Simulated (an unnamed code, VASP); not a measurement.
# ZrGe2Pd3: VASP beside the unnamed code

File INCAR:

```
SYSTEM = ZrGe2Pd3
PREC = Accurate ; ENCUT = 600
EDIFF = 1E-6 ; ISMEAR = 0
SIGMA = 0.2 ; LREAL = .False.
LASPH = .True. ; NELM = 60
ALGO = Normal ; ISIF = 3
LWAVE = .False. ; LCHARG = .False.
GGA = PE ; IBRION = 2
NSW = 36 ; EDIFFG = -0.08
```

Contents of KPOINTS:

```
Automatic mesh
0
Gamma
  4 4 3
  0 0 0
```

The input POSCAR:

```
ZrGe2Pd3
1.0
    4.4924922100      0.0000000000      0.0000000000
   -2.2462461100      3.8906123800      0.0000000000
    0.0000000000      0.0000000000      5.7122709200
Zr Ge Pd
1 2 3
Direct
    0.0000000000      0.0000000000      0.5000000000
    0.0000000000      0.0000000000      0.1443807900
    0.0000000000      0.0000000000      0.8556192100
    0.5000000000      0.0000000000      0.5000000000
    0.0000000000      0.5000000000      0.5000000000
    0.5000000000      0.5000000000      0.5000000000
```

Input for the unnamed code:

```yaml
crystal:
  lattice:
    - [4.49249221, 0.0, 0.0]
    - [-2.24624611, 3.89061238, 0.0]
    - [0.0, 0.0, 5.71227092]
  atoms:
    - { symbol: Zr, position: [0.0, 0.0, 0.5] }
    - { symbol: Ge, position: [0.0, 0.0, 0.14438079] }
    - { symbol: Ge, position: [0.0, 0.0, 0.85561921] }
    - { symbol: Pd, position: [0.5, 0.0, 0.5] }
    - { symbol: Pd, position: [0.0, 0.5, 0.5] }
    - { symbol: Pd, position: [0.5, 0.5, 0.5] }
basis:
  ecutwfc: 420
kpoints:
  mp_grid: { grid: [4, 4, 3] }
hamiltonian:
  xc: pbe
scf:
  occupations: { method: gaussian, width: 0.2 }
  lower_state_search: "off"
output:
  forces: true
  stress: true
  eigenvalues: true
relax:
  adjacent_minimum: "off"
  f_tol: 0.08
  max_steps: 16
  cell: { stress_tol: 0.8 }
```

Alike in both runs: task relaxation of cell and atoms; functional PBE; k mesh 4 × 4 × 3; occupations gaussian, width 0.2 eV; no spin polarisation.

```csv
,VASP,unnamed code
version,VASP 6.6.1,unnamed code
potentials or method,"VASP PAW PBE potentials, release 64 (Zr_sv, Ge_d, Pd), cutoff 600 eV","scalar-relativistic, plane waves, PAW"
valence electrons in the cell,70,94
```

```csv
,VASP,unnamed code,unnamed code less VASP
"gap on the k mesh at the Fermi level, each at its own relaxed structure (eV)",none,none,-
relaxed volume (Å³/atom),31.90,32.11,+0.210
relaxed cell length with the largest relative difference (Å),7.616,7.652,+0.0368
```

A gap of «none» marks a metal or a gap that the smearing closes. VASP's potentials hold 70 valence electrons a cell and the unnamed code's 94, so a difference there can come from the potentials and not from the codes.

The k mesh is coarse, so the values compare programs but aren't converged. Noted on VASP's run: the volume moved by over 15 %.

Cost of the runs:

|  | VASP | unnamed code |
| --- | --- | --- |
| wall time | not given | 60 s |
| run on | 1 core | 1 thread |
| processor | Intel Xeon 6975P-C (Granite Rapids) | Intel Xeon at 2.7 GHz |
| launch command | `mpirun -np 1 vasp_std > vasp.out` | `dft run input.yaml --threads 1 --pin off --max-ram 2560MiB --backend cpu --events-out ev --progress --plain --runs-dir out` |

Each run was timed once on a host shared with other jobs, which can slow it. The unnamed code's time covers its whole relaxation, of 11 steps. The unnamed code was a development build.
